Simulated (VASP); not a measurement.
Here is a VASP 6.6.1 calculation.

Contents of INCAR:

```
SYSTEM = BaH2
ALGO = Normal
EDIFF = 1E-6
ENCUT = 500
GGA = PE
GGA_COMPAT = .False.
ISIF = 2
ISMEAR = 0
LASPH = .True.
LCHARG = .True.
LELF = .True.
LREAL = .False.
LVHAR = .True.
LWAVE = .False.
NBANDS = 21
NELM = 120
PREC = Accurate
SIGMA = 0.1
```

The input KPOINTS:

```
k-points
0
Gamma
  6 6 2
  0 0 0
```

File POSCAR:

```
BaH2
1.0
    4.1989815011      0.0000000000      0.0000000000
   -2.0994907506      3.6364246500      0.0000000000
    0.0000000000      0.0000000000      7.9347552366
Ba H
2 4
Direct
    0.3333333333      0.6666666667      0.2500000000
    0.3333333333      0.6666666667      0.7500000000
    0.6666666667      0.3333333333      0.0000000000
    0.6666666667      0.3333333333      0.5000000000
    0.0000000000      0.0000000000      0.2500000000
    0.0000000000      0.0000000000      0.7500000000
```

Potentials or basis: VASP PAW PBE potentials, release 64 (Ba_sv, H).

Run with:

```sh
$ cat potpaw_PBE.64/Ba_sv/POTCAR potpaw_PBE.64/H/POTCAR > POTCAR
$ mpirun -np 1 vasp_std > vasp.out
```

(1) Predict the band gap on the k mesh.

(2) What does it give for the pressure?

Answers

(1) 2.39 eV.

(2) 0.4 GPa.

Caveat: spin-orbit coupling is left out, which moves the levels of the heavy elements.

Timing: the PBE single point behind this (6 atoms in its input) needed 38 s (wall time) on one MPI rank of Intel Xeon 8481C. The host was shared with other jobs, which can slow a run.
